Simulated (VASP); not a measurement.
Runs of VASP 6.6.1 on TaN. The structure is that of space group Fm-3m (No. 225), or close to it. The cells are those of the table. 

```tsv
task	cell	gap on the mesh (eV)	pressure (GPa)
single point	a = 3.068 Å, angles 60.0°, 2 atoms	none	(a)
single point	a = 3.124 Å, angles 60.0°, 2 atoms	none	0.7
relaxation of cell and atoms	relaxed to 40 GPa from a = 3.082 Å, angles 60.0°, 2 atoms	none	40.1
relaxation of cell and atoms	relaxed from a = 3.082 Å, angles 60.0°, 2 atoms	none	0.0
relaxation of cell and atoms	relaxed to 20 GPa from a = 3.082 Å, angles 60.0°, 2 atoms	none	20.0
single point	a = 3.045 Å, angles 60.0°, 2 atoms	none	31.1
single point	a = 3.094 Å, angles 60.0°, 2 atoms	none	10.8
```

Alike in all rows: level PBE; potentials or basis VASP PAW PBE potentials, release 64 (Ta_pv, N); no spin polarisation; k mesh 13 × 13 × 13; cutoff (eV) 600; smearing fermi-dirac 0.15 eV.

Task: Fill in the values left out.

Result: (a) 20.9.

Caveats: spin-orbit coupling is left out, which moves the levels of the heavy elements; the cell stands under pressure (at least some runs); the highest band is partly filled, so the run has too few bands (at least some runs); the cell is relaxed towards a set pressure, so the run minimises the enthalpy, not the energy (at least some runs).

A k mesh can miss the band edges, and the runs leave out spin-orbit coupling on Ta.

A gap of «none» marks levels without a gap at the run's occupations.

Wall time of the runs with 2 atoms in the input: PBE single point (4 runs), 22 to 50 s each; PBE cell relaxation (3 runs), 72 to 90 s each. They ran on one MPI rank of Intel Xeon 8481C. Launch command: `mpirun -np 1 vasp_std > vasp.out`. The times give a sense of scale, and aren't a controlled comparison. The hosts were shared with other jobs, which can slow a run.
